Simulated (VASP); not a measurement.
A run of VASP 6.6.1 is set up as follows.

INCAR

```
PREC = Accurate
ENCUT = 520
EDIFF = 1E-6
ISMEAR = 0
SIGMA = 0.1
LREAL = False
LASPH = True
NELM = 100
ALGO = Normal
ISIF = 2
LWAVE = False
LCHARG = False
GGA = PE
NBANDS = 16
```

File KPOINTS:

```
regular mesh
0
Gamma
  14 14 14
```

POSCAR

```
MnSb
1.0
    0.0000000000      2.6222035439      2.6222035439
    2.6222035439      0.0000000000      2.6222035439
    2.6222035439      2.6222035439      0.0000000000
Mn Sb
1 1
Direct
    0.0000000000      0.0000000000      0.0000000000
    0.5000000000      0.5000000000      0.5000000000
```

Potentials or basis: VASP PAW PBE potentials, release 64 (Mn_pv, Sb).

Run with:

```sh
$ cat potpaw_PBE.64/Mn_pv/POTCAR potpaw_PBE.64/Sb/POTCAR > POTCAR
$ mpirun -np 1 vasp_std > vasp.out
```

Estimate the pressure.

-0.2 GPa.

Estimate the band gap on the k mesh.

zero (filled and empty bands touch).

Caveat: spin-orbit coupling is left out, which moves the levels of the heavy elements; the run has no spin polarisation. Spin polarisation is off, so any magnetic state and its effect on volume and gap are missing.

Run time: the PBE single point behind this (2 atoms in its input) took 34 s of wall time on one MPI rank of Intel Xeon 6975P-C (Granite Rapids). The host was shared, so the time is rough.
